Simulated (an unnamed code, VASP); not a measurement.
# One calculation of BeAl3, two programs

INCAR

```
PREC = Accurate
ENCUT = 520
EDIFF = 1E-7
ISMEAR = 0
SIGMA = 0.1
LREAL = F
LASPH = T
NELM = 100
ALGO = Normal
ISIF = 2
LWAVE = F
LCHARG = F
GGA = PS
NBANDS = 14
```

File KPOINTS:

```
regular mesh
0
Gamma
  14 14 14
```

The input POSCAR:

```
BeAl3
1.0
   -1.8672505442      1.9372578349      4.0693810799
    2.1364208270     -1.9372578349      4.2051013870
    1.8672505442      1.9372578349     -4.0693810799
Be Al
1 3
Direct
   -0.0166635453      0.0000000000     -0.0166635453
    0.7442287244      0.2528996094      0.5081846886
    0.2552850792      0.7471003906      0.4913291150
    0.5171497417      0.5000000000      0.0171497417
```

Input for the unnamed code:

```yaml
crystal:
  lattice:
    - [-1.8672505442, 1.9372578349, 4.0693810799]
    - [2.136420827, -1.9372578349, 4.205101387]
    - [1.8672505442, 1.9372578349, -4.0693810799]
  atoms:
    - { symbol: Be, position: [-0.0166635453, 0.0, -0.0166635453] }
    - { symbol: Al, position: [0.7442287244, 0.2528996094, 0.5081846886] }
    - { symbol: Al, position: [0.2552850792, 0.7471003906, 0.491329115] }
    - { symbol: Al, position: [0.5171497417, 0.5, 0.0171497417] }
basis:
  ecutwfc: 420
kpoints:
  mp_grid: { grid: [14, 14, 14] }
hamiltonian:
  xc: pbesol
scf:
  occupations: { method: gaussian, width: 0.1 }
output:
  forces: true
  stress: true
  eigenvalues: true
  populations: true
```

Alike in both runs: task single point; functional PBEsol; k mesh 14 × 14 × 14; occupations gaussian, width 0.1 eV; no spin polarisation.

```csv
,VASP,unnamed code
version,VASP 6.6.1,unnamed code
potentials or method,"VASP PAW PBE potentials, release 64 (Be, Al), cutoff 520 eV","scalar-relativistic, plane waves, PAW"
valence electrons in the cell,11,11
```

|  | VASP | unnamed code | unnamed code less VASP |
| --- | --- | --- | --- |
| gap on the k mesh at the Fermi level (eV) | none | none | - |
| pressure (GPa) | -7.1 | -7.1 | -0.07 |
| traceless stress, the component that is largest in VASP (GPa) | -1.74 | -1.73 | +0.016 |
| rms of the force components (eV/Å) | 0.197 | 0.196 | -0.0013 |

VASP's potentials were made for PBE, not for PBEsol. Atom by atom the forces differ by 0.001 eV/Å (rms over components). A gap of «none» marks a metal or a gap that the smearing closes.

Time and hardware:

|  | unnamed code | VASP |
| --- | --- | --- |
| wall time | 109 s | not given |
| run on | 1 thread | 1 core |
| processor | not recorded | Intel Xeon Platinum 8259CL (Skylake/Cascade Lake) |
| launch command | `dft run input.yaml --threads 1 --pin off --max-ram 1331MiB --backend cpu --events-out ev --progress --plain --runs-dir out` | `mpirun -np 1 vasp_std > vasp.out` |

Each run was timed once on a shared host, so it is rough. A run may also have computed things that aren't shown. The unnamed code was a development build.
